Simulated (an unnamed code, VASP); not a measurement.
## MgO: VASP beside the unnamed code

```
Mg O
1.0
     0.00000    2.08032    2.08032
     2.08032    0.00000    2.08032
     2.08032    2.08032    0.00000
Mg O
1 1
Direct
  0.00000 0.00000 0.00000
  0.50000 0.50000 0.50000
```

Alike in both runs: functional LDA; k mesh 10 × 10 × 10; occupations gaussian, width 0.02 eV; no spin polarisation.

The unnamed code relaxed the structure, and its values are those at the end. VASP's run is a single point on that final structure, the one shown.

|  | VASP | unnamed code |
| --- | --- | --- |
| version | VASP 6.6.1 | unnamed code |
| potentials or method | VASP PAW LDA potentials, release 64 (Mg, O) | plane-wave PAW, scalar-relativistic |
| plane-wave cutoff (eV) | 520 | 420 |
| valence electrons in the cell | 8 | 16 |

The unnamed code gave:

```
gap on the k mesh at the Fermi level (eV) : 5.03
pressure (GPa)                            : 0.0
```

Estimate VASP's values.

gap on the k mesh at the Fermi level (eV): 5.02; pressure (GPa): -1.9.

The unnamed code warns that its potentials were made for another functional, while VASP's fit it. LDA's correlation is that of Perdew and Zunger in VASP and of Perdew and Wang (1992) in the unnamed code. VASP's potentials hold 8 valence electrons a cell and the unnamed code's 16, so a difference there can come from the potentials and not from the codes.

How long it took:

- unnamed code: 1.7 s of wall time on 8 threads of an Arm Neoverse V1, started by `dft run input.yaml --threads 8 --pin off --max-ram 18432MiB --backend cpu --events-out ev --progress --plain --runs-dir out`.

Each run was timed once on a shared host, so it is rough. The unnamed code's time covers its whole relaxation, of 7 steps. The unnamed code was a development build.
